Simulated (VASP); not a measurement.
# CsH in VASP: further runs

The runs below take CsH through single point, with r2SCAN, PBE.

Program: VASP 6.6.1. These are calculated values, not measurements. Logs are shortened: lines on timing, memory, paths and dates and some standing lists are left out, and cuts for length are marked.

## Step 1: The cell of the first run

Symmetry: F-43m, No. 216, cubic system. Conventional cell: a = 6.831 Å, b = 6.831 Å, c = 6.831 Å, α = 90.00°, β = 90.00°, γ = 90.00°. Within 3.9 Å of Cs (site symmetry -43m) lie 4 H at 2.96 Å. H (site symmetry -43m) has 4 Cs at 2.96 Å within 3.9 Å.

## Step 2: Single point, r2SCAN (strain -2.3%)

Input file POSCAR:

```
CsH
1.0
    0.0000000000      3.4154846686      3.4154846686
    3.4154846686      0.0000000000      3.4154846686
    3.4154846686      3.4154846686      0.0000000000
Cs H
1 1
Direct
    0.0000000000      0.0000000000      0.0000000000
    0.2500000000      0.2500000000      0.2500000000
```

Input file INCAR.step1:

```
SYSTEM = CsH
PREC = Accurate
ENCUT = 550
ISMEAR = 0
SIGMA = 0.01
LREAL = .False.
LASPH = .True.
NELM = 120
NBANDS = 12
GGA = PE
ALGO = Normal
EDIFF = 1E-5
LWAVE = .True.
LCHARG = .False.
GGA_COMPAT = .False.
```

Input file INCAR.step2:

```
SYSTEM = CsH
PREC = Accurate
ENCUT = 550
EDIFF = 1E-6
ISMEAR = 0
SIGMA = 0.01
LREAL = .False.
LASPH = .True.
NELM = 120
ALGO = Normal
ISIF = 2
LWAVE = .False.
LCHARG = .False.
METAGGA = R2SCAN
LMIXTAU = .True.
NBANDS = 12
ISTART = 1
GGA_COMPAT = .False.
```

Input file KPOINTS:

```
Automatic mesh
0
Gamma
  6 6 6
  0 0 0
```

Potentials or basis: VASP PAW PBE potentials, release 64 (Cs_sv, H).

Launch:

```bash
> cat potpaw_PBE.64/Cs_sv/POTCAR potpaw_PBE.64/H/POTCAR > POTCAR
> cp INCAR.step1 INCAR
> mpirun -np 1 vasp_std > vasp.out
> cp INCAR.step2 INCAR
> mpirun -np 1 vasp_std > vasp.out
```

OUTCAR:

```text
SYSTEM = CsH
   PREC = Accurate
   ENCUT = 550
   EDIFF = 1E-6
   ISMEAR = 0
   LREAL = .False.
   LASPH = .True.
   NELM = 120
   ISIF = 2
   METAGGA = R2SCAN
   ISTART = 1

 ion  position               nearest neighbor table
   1  0.000  0.000  0.000-
   2  0.250  0.250  0.250-

  LATTYP: Found a face centered cubic cell.
 ALAT       =     6.8309693372

  Lattice vectors:

 A1 = (   0.0000000000,   3.4154846686,   3.4154846686)
 A2 = (   3.4154846686,   0.0000000000,   3.4154846686)
 A3 = (   3.4154846686,   3.4154846686,   0.0000000000)

Analysis of symmetry for initial positions (statically):
=====================================================================
 Subroutine PRICEL returns:
 Original cell was already a primitive cell.

 Routine SETGRP: Setting up the symmetry group for a
 face centered cubic supercell.

 Subroutine GETGRP returns: Found 24 space group operations
 (whereof 24 operations were pure point group operations)
 out of a pool of 48 trial point group operations.

The static configuration has the point symmetry T_d .

Analysis of symmetry for dynamics (positions and initial velocities):
=====================================================================
 Subroutine PRICEL returns:
 Original cell was already a primitive cell.

 Routine SETGRP: Setting up the symmetry group for a
 face centered cubic supercell.

 Subroutine GETGRP returns: Found 24 space group operations
 (whereof 24 operations were pure point group operations)
 out of a pool of 48 trial point group operations.

The dynamic configuration has the point symmetry T_d .

 Subroutine INISYM returns: Found 24 space group operations
 (whereof 24 operations are pure point group operations),
 and found     1 'primitive' translations

----------------------------------------------------------------------------------------

                                     Primitive cell

  volume of cell :      79.6869

  direct lattice vectors                    reciprocal lattice vectors
     0.000000000  3.415484669  3.415484669    -0.146392108  0.146392108  0.146392108
     3.415484669  0.000000000  3.415484669     0.146392108 -0.146392108  0.146392108
     3.415484669  3.415484669  0.000000000     0.146392108  0.146392108 -0.146392108

  length of vectors
     4.830224740  4.830224740  4.830224740     0.253558569  0.253558569  0.253558569

  position of ions in fractional coordinates (direct lattice)
     0.000000000  0.000000000  0.000000000
     0.250000000  0.250000000  0.250000000

  ion indices of the primitive-cell ions
   primitive index   ion index
                 1           1
                 2           2

----------------------------------------------------------------------------------------

 KPOINTS: Automatic mesh

Automatic generation of k-mesh.
 Grid dimensions read from file:
 generate k-points for:    6    6    6

 Generating k-lattice:

  Cartesian coordinates                     Fractional coordinates (reciprocal lattice)
    -0.024398685  0.024398685  0.024398685     0.166666667  0.000000000  0.000000000
     0.024398685 -0.024398685  0.024398685     0.000000000  0.166666667  0.000000000
     0.024398685  0.024398685 -0.024398685     0.000000000  0.000000000  0.166666667

  Length of vectors
     0.042259761  0.042259761  0.042259761

  Shift w.r.t. Gamma in fractional coordinates (k-lattice)
     0.000000000  0.000000000  0.000000000

 Subroutine IBZKPT returns following result:
 ===========================================

 Found     16 irreducible k-points:

 Following reciprocal coordinates:
            Coordinates               Weight
  0.000000  0.000000  0.000000      1.000000
  0.166667  0.000000  0.000000      8.000000
  0.333333  0.000000  0.000000      8.000000
  0.500000  0.000000  0.000000      4.000000
  0.166667  0.166667  0.000000      6.000000
  0.333333  0.166667  0.000000     24.000000
[... 8 lines left out ...]
 -0.333333  0.333333  0.166667     24.000000
 -0.333333  0.500000  0.166667     12.000000
   k-points           NKPTS =     16   k-points in BZ     NKDIM =     16   number of bands    NBANDS=     12
   number of dos      NEDOS =    301   number of ions     NIONS =      2
   total plane-waves  NPLWV =  64000
   dimension x,y,z NGX =    40 NGY =   40 NGZ =   40
   dimension x,y,z NGXF=    80 NGYF=   80 NGZF=   80
   ions per type =               1   1
   NGX,Y,Z   is equivalent  to a cutoff of  13.77, 13.77, 13.77 a.u.
   NGXF,Y,Z  is equivalent  to a cutoff of  27.53, 27.53, 27.53 a.u.
 SYSTEM =  CsH
   PREC   = accura    normal or accurate (medium, high low for compatibility)
   ISTART =      1    job   : 0-new  1-cont  2-samecut
   ICHARG =      0    charge: 1-file 2-atom 10-const
   ISPIN  =      1    spin polarized calculation?
   LNONCOLLINEAR =      F non collinear calculations
   LSORBIT =      F    spin-orbit coupling
   LASPH  =      T    aspherical Exc in radial PAW
   ENCUT  =  550.0 eV  40.42 Ry    6.36 a.u.   9.24  9.24  9.24*2*pi/ulx,y,z
   NELM   =    120;   NELMIN=  2; NELMDL=  0     # of ELM steps
   EDIFF  = 0.1E-05   stopping-criterion for ELM
   LREAL  =      F    real-space projection
   EDIFFG = 0.1E-04   stopping-criterion for IOM
   NSW    =      0    number of steps for IOM
   IBRION =     -1    ionic relax: 0-MD 1-quasi-New 2-CG
   NFREE  =      0    steps in history (QN), initial steepest desc. (CG)
   ISIF   =      2    stress and relaxation
   ISYM   =      2    0-nonsym 1-usesym 2-fastsym
   POTIM  = 0.5000    time-step for ionic-motion
   TEBEG  =    0.0;   TEEND  =   0.0 temperature during run
   PSTRESS=    0.0 pullay stress
   NELECT =      10.0000    total number of electrons
   NUPDOWN=      -1.0000    fix difference up-down
   EMIN   =  10.00;   EMAX   =-10.00  energy-range for DOS
   EFERMI =   0.00;   METHOD = LEGACY
   ISMEAR =     0;   SIGMA  =   0.01  broadening in eV -4-tet -1-fermi 0-gaus
   EFERMI_NEDOS =   21; number of points for ismear=-14 and -15
   IALGO  =     38    algorithm
   IMIX   =      4    mixing-type and parameters
     AMIX     =   0.40;   BMIX     =  1.00
     AMIX_MAG =   1.60;   BMIX_MAG =  1.00
  volume/ion in A,a.u.               =      39.84       268.88
  Fermi-wavevector in a.u.,A,eV,Ry     =   0.819620  1.548857  9.140078  0.671777
  Thomas-Fermi vector in A             =   1.930457
   LORBIT       =      0    0 simple, 1 ext, 2 COOP (PROOUT), +10 PAW based schemes
   METAGGA = R2SCAN    functional components
   LHFCALC =     F    Hartree Fock is set to
   AEXX    =    0.0000 exact exchange contribution
   IVDW    =     0    specifies the selected vdW correction
   LEPSILON=     F    determine dielectric tensor
   LRPA    =     F    only Hartree local field effects (RPA)
 non-spin polarized calculation
 Gauss-broadening in eV      SIGMA  =   0.01
  energy-cutoff  :      550.00
  volume of cell :       79.69
 maximum number of plane-waves:      2357
 NGX is ok and might be reduce to    40
   NGX = 19   NGY = 19   NGZ = 19

 number of electron      10.0000000 magnetization

 Free energy of the ion-electron system (eV)
  ---------------------------------------------------
  ext. energy  EPLUGINS =         0.00000000
  ---------------------------------------------------
  free energy    TOTEN  =       -28.80047461 eV

  energy without entropy =      -28.80047461  energy(sigma->0) =      -28.80047461

 E-fermi :  -0.9195     XC(G=0):  -6.5784

 val. band max:       -1.0111251059   @ k =  -0.3333   0.5000   0.1667
 cond. band min:       2.0814708612   @ k =   0.5000   0.5000   0.0000
 fundamental gap:      3.0925959671
 Fermi energy:        -0.9195153803

 k-point     1 :       0.0000    0.0000    0.0000
  band No.  band energies     occupation
      1     -22.6907      2.00000
      2      -8.9563      2.00000
      3      -8.9563      2.00000
      4      -8.9563      2.00000
      5      -2.0917      2.00000
      6       3.5792      0.00000
      7       4.6185      0.00000
      8       4.6185      0.00000
      9       4.6185      0.00000
     10       6.3702      0.00000
     11       6.3702      0.00000
     12       9.6901      0.00000

 k-point     2 :       0.1667    0.0000    0.0000
  band No.  band energies     occupation
      1     -22.6814      2.00000
      2      -9.0911      2.00000
      3      -8.9711      2.00000
      4      -8.9711      2.00000
      5      -1.8408      2.00000
      6       2.9017      0.00000
      7       4.7818      0.00000
      8       4.7818      0.00000
      9       5.6580      0.00000
     10       6.1003      0.00000
     11       6.1003      0.00000
     12       8.7131      0.00000

 k-point     3 :       0.3333    0.0000    0.0000
  band No.  band energies     occupation
      1     -22.6628      2.00000
      2      -9.3394      2.00000
      3      -9.0003      2.00000
      4      -9.0003      2.00000
      5      -1.4401      2.00000
      6       2.7613      0.00000
      7       4.6793      0.00000
      8       4.6793      0.00000
      9       5.9852      0.00000
     10       6.6066      0.00000
     11       6.6066      0.00000
     12       9.1249      0.00000
[... 166 lines left out ...]
 k-point    15 :      -0.3333    0.3333    0.1667
  band No.  band energies     occupation
      1     -22.6442      2.00000
      2      -9.3524      2.00000
      3      -9.2102      2.00000
      4      -9.0799      2.00000
      5      -1.0570      2.00000
      6       2.9579      0.00000
      7       3.4544      0.00000
      8       5.1150      0.00000
      9       6.6192      0.00000
     10       7.6966      0.00000
     11       7.9697      0.00000
     12       8.6117      0.00000

 k-point    16 :      -0.3333    0.5000    0.1667
  band No.  band energies     occupation
      1     -22.6411      2.00000
      2      -9.3718      2.00000
      3      -9.1945      2.00000
      4      -9.1207      2.00000
      5      -1.0111      2.00000
      6       2.5386      0.00000
      7       3.6932      0.00000
      8       5.2862      0.00000
      9       7.6088      0.00000
     10       7.8340      0.00000
     11       7.8811      0.00000
     12       8.1838      0.00000

------------------------ aborting loop because EDIFF is reached ----------------------------------------

  FORCE on cell =-STRESS in cart. coord.  units (eV):
  Direction    XX          YY          ZZ          XY          YZ          ZX
  --------------------------------------------------------------------------------------
  -------------------------------------------------------------------------------------
  Total        0.2667336      0.2667336      0.2667336      0.0000000     -0.0000000     -0.0000000
  in kB        5.3629204      5.3629204      5.3629204      0.0000000     -0.0000000     -0.0000000
  external PRESSURE =       5.3629204 kB  Pullay stress =       0.0000000 kB

 VOLUME and BASIS-vectors are now :
 -----------------------------------------------------------------------------
  energy-cutoff  :      550.00
  volume of cell :       79.69
      direct lattice vectors                 reciprocal lattice vectors
     0.000000000  3.415484669  3.415484669    -0.146392108  0.146392108  0.146392108
     3.415484669  0.000000000  3.415484669     0.146392108 -0.146392108  0.146392108
     3.415484669  3.415484669  0.000000000     0.146392108  0.146392108 -0.146392108

 POSITION                                       TOTAL-FORCE (eV/Angst)
 -----------------------------------------------------------------------------------
      0.00000      0.00000      0.00000         0.000000      0.000000      0.000000
      1.70774      1.70774      1.70774        -0.000000     -0.000000     -0.000000
 -----------------------------------------------------------------------------------
    total drift:                                0.000000      0.000000      0.000000

  FREE ENERGIE OF THE ION-ELECTRON SYSTEM (eV)
  ---------------------------------------------------
  free  energy   TOTEN  =       -28.8004746115 eV

  energy  without entropy=      -28.8004746115  energy(sigma->0) =      -28.80047461
```

It took 70 s on 1 thread of Intel Xeon (Emerald Rapids), shared host; peak memory 0.26 GiB.

Results:

```
Free energy            : -28.8005 eV
Pressure               : 0.5 GPa
Band gap on the k mesh : 3.09 eV (least direct gap 3.14 eV)
```

Levels at points of the mesh, in eV from the valence-band top:
| k point | band 3 | band 4 | band 5 | band 6 | band 7 | band 8 |
| --- | --- | --- | --- | --- | --- | --- |
| (0.00, 0.00, 0.00) | -7.95 | -7.95 | -1.08 | 4.59 | 5.63 | 5.63 |
| (0.50, 0.00, 0.00) | -8.00 | -8.00 | -0.30 | 4.06 | 5.53 | 5.53 |
| (0.50, 0.50, 0.00) | -8.10 | -8.10 | -0.04 | 3.09 | 4.78 | 8.41 |

Caveat: the cell differs from its parent crystal (strain -2.3%); the structure was generated, so it needn't be the stable form of CsH; the PAW data sets were made with another functional, which shifts forces and pressure a little; spin-orbit coupling is left out, which moves the levels of the heavy elements. A k mesh can miss the band edges.

## Step 3: Single point, PBE (biaxial xy strain -4.9%)

Input file INCAR:

```
SYSTEM = CsH
  ALGO = Normal
  EDIFF = 1E-6
  ENCUT = 500
  GGA = PE
  GGA_COMPAT = .FALSE.
  ISIF = 2
  ISMEAR = -1
  LASPH = .TRUE.
  LCHARG = .FALSE.
  LREAL = .FALSE.
  LWAVE = .FALSE.
  NBANDS = 12
  NELM = 120
  PREC = Accurate
  SIGMA = 0.02
```

Input file KPOINTS:

```
k-points
0
G
  6 6 6
  0 0 0
```

Input file POSCAR:

```
CsH
1.0
    0.0000000000      3.3246101277      3.4951746506
    3.3246101277      0.0000000000      3.4951746506
    3.3246101277      3.3246101277      0.0000000000
Cs H
1 1
Direct
    0.0000000000      0.0000000000      0.0000000000
    0.2500000000      0.2500000000      0.2500000000
```

Potentials or basis: VASP PAW PBE potentials, release 64 (Cs_sv, H).

Launch:

```bash
> cat potpaw_PBE.64/Cs_sv/POTCAR potpaw_PBE.64/H/POTCAR > POTCAR
> mpirun -np 1 vasp_std > vasp.out
```

Wall time 19 s (1 thread of Intel Xeon 8481C, shared host); peak memory 0.21 GiB.

The run converged. Its results:

```
Free energy            : -4.4226 eV
Pressure               : 0.8 GPa
Band gap on the k mesh : 2.75 eV (least direct gap 2.79 eV)
```

Levels at points of the mesh, in eV from the valence-band top:
```
           k point  band 2  band 3  band 4  band 5  band 6  band 7  band 8  band 9
(0.00, 0.00, 0.00)   -7.67   -7.67   -7.66   -1.18    4.36    5.00    5.22    5.22
(0.50, 0.00, 0.00)   -8.21   -7.75   -7.72   -0.35    3.82    4.92    5.22    6.60
(0.50, 0.50, 0.00)   -8.19   -7.82   -7.82   -0.03    2.75    4.37    8.10    8.11
(0.50, 0.00, 0.50)   -8.20   -7.89   -7.82   -0.10    2.79    4.55    7.82    7.95
```

Caveat: the cell differs from its parent crystal (biaxial xy strain -4.9%); the structure was generated, so it needn't be the stable form of CsH; spin-orbit coupling is left out, which moves the levels of the heavy elements. A k mesh can miss the band edges.
